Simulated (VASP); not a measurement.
Wanted: the native input for a VASP 6.6.1 run.

* Task: relaxation of cell and atoms
* Functional: PBEsol
* Dispersion: D3(BJ)
* Potentials or basis: VASP PAW PBE potentials, release 64 (Pt)
* Cutoff: 500 eV
* k mesh: 13 × 13 × 13
* Occupations: fermi-dirac, width 0.1 eV
* Spin: no spin polarisation
* Dipole correction: no
* Further INCAR settings: ALGO = Normal; EDIFF = 1e-07; IBRION = 2; EDIFFG = -0.02; NSW = 50; ISIF = 3

The structure of Pt lies in POSCAR:

```
Pt
1.0
   -1.5842200000      1.5842200000      1.5842200000
    1.5842200000     -1.5842200000      1.5842200000
    1.5842200000      1.5842200000     -1.5842200000
Pt
1
Direct
    0.0000000000      0.0000000000      0.0000000000
```

This isn't the form of Pt at room conditions, which is fcc.

One way to write it, as run:

INCAR

```
ALGO = Normal ; EDIFF = 1E-7
EDIFFG = -0.02 ; ENCUT = 500
GGA = PS ; GGA_COMPAT = F
IBRION = 2 ; ISIF = 3
ISMEAR = -1 ; IVDW = 12
LASPH = T ; LCHARG = F
LREAL = F ; LWAVE = F
NELM = 120 ; NELMIN = 4
NSW = 50 ; PREC = Accurate
SIGMA = 0.1
```

KPOINTS

```
k-points
0
Gamma
  13 13 13
```

Potentials or basis: VASP PAW PBE potentials, release 64 (Pt).

Run with:

```bash
$ cat potpaw_PBE.64/Pt/POTCAR > POTCAR
$ mpirun -np 1 vasp_std > vasp.out
```

It gave:

* Relaxed volume: 14.78 Å³/atom
* Relaxed cell: a = 2.678 Å, b = 2.678 Å, c = 2.678 Å, α = 109.47°, β = 109.47°, γ = 109.47°
* Space group after relaxing (to 0.1 Å): Im-3m (No. 229)
* Pressure after relaxing: 0.0 GPa
* Band gap on the k mesh: zero (bands 5 and 6 overlap by 2.33 eV)
* Dispersion energy per atom: -0.765 eV

Caveat: the PAW data sets were made with another functional, which shifts forces and pressure a little; spin-orbit coupling is left out, which moves the levels of the heavy elements.

Wall time 61 s on 1 thread of AMD EPYC 7R13, with other jobs on the host, peak memory 0.15 GiB.
